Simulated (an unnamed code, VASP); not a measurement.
**Two plane-wave programs on Sc3Al**

Contents of INCAR:

```
PREC = Accurate
ENCUT = 520
EDIFF = 1E-6
ISMEAR = 0
SIGMA = 0.15
LREAL = False
LASPH = True
NELM = 80
ALGO = Fast
ISIF = 2
LWAVE = False
LCHARG = False
GGA = PS
NBANDS = 26
```

KPOINTS

```
regular mesh
0
Gamma
  12 12 12
```

File POSCAR:

```
Sc3Al
1.0
    4.3042214474      0.0000000000      0.0000000000
    0.0000000000      4.3042214474      0.0000000000
    0.0000000000      0.0000000000      4.5194325198
Sc Al
3 1
Direct
    0.5000000000      0.0000000000      0.5000000000
    0.0000000000      0.5000000000      0.5000000000
    0.5000000000      0.5000000000      0.0000000000
    0.0000000000      0.0000000000      0.0000000000
```

Input for the unnamed code:

```yaml
crystal:
  lattice:
    - [4.3042214474, 0.0, 0.0]
    - [0.0, 4.3042214474, 0.0]
    - [0.0, 0.0, 4.5194325198]
  atoms:
    - { symbol: Sc, position: [0.5, 0.0, 0.5] }
    - { symbol: Sc, position: [0.0, 0.5, 0.5] }
    - { symbol: Sc, position: [0.5, 0.5, 0.0] }
    - { symbol: Al, position: [0.0, 0.0, 0.0] }
basis:
  ecutwfc: 420
kpoints:
  mp_grid: { grid: [12, 12, 12] }
hamiltonian:
  xc: pbesol
scf:
  occupations: { method: gaussian, width: 0.15 }
output:
  forces: true
  stress: true
  eigenvalues: true
```

Alike in both runs: task single point; functional PBEsol; k mesh 12 × 12 × 12; occupations gaussian, width 0.15 eV; no spin polarisation.

```csv
,VASP,unnamed code
version,VASP 6.6.1,unnamed code
potentials or method,"VASP PAW PBE potentials, release 64 (Sc_sv, Al)","scalar-relativistic, plane waves, PAW"
plane-wave cutoff (eV),520,420
valence electrons in the cell,36,36
```

```csv
,VASP,unnamed code,unnamed code less VASP
gap on the k mesh at the Fermi level (eV),none,none,-
pressure (GPa),0.1,0.1,-0.06
"traceless stress, the component that is largest in VASP (GPa)",-2.23,-2.23,+0.004
```

VASP's potentials were made for PBE, not for PBEsol. A gap of «none» marks a metal or a gap that the smearing closes. With one functional, cell and mesh, what is left measures potentials, basis and numerics.

How long it took:

- unnamed code: 16 s of wall time on 1 thread of an Intel Xeon at 2.7 GHz, started by `dft run input.yaml --threads 1 --pin off --max-ram 2560MiB --backend cpu --events-out ev --progress --plain --runs-dir out`.

Each time is that of a single run on a host shared with other jobs, which can slow it. A time includes anything else that the run computed. The unnamed code was a development build. These times show the scale of the cost.
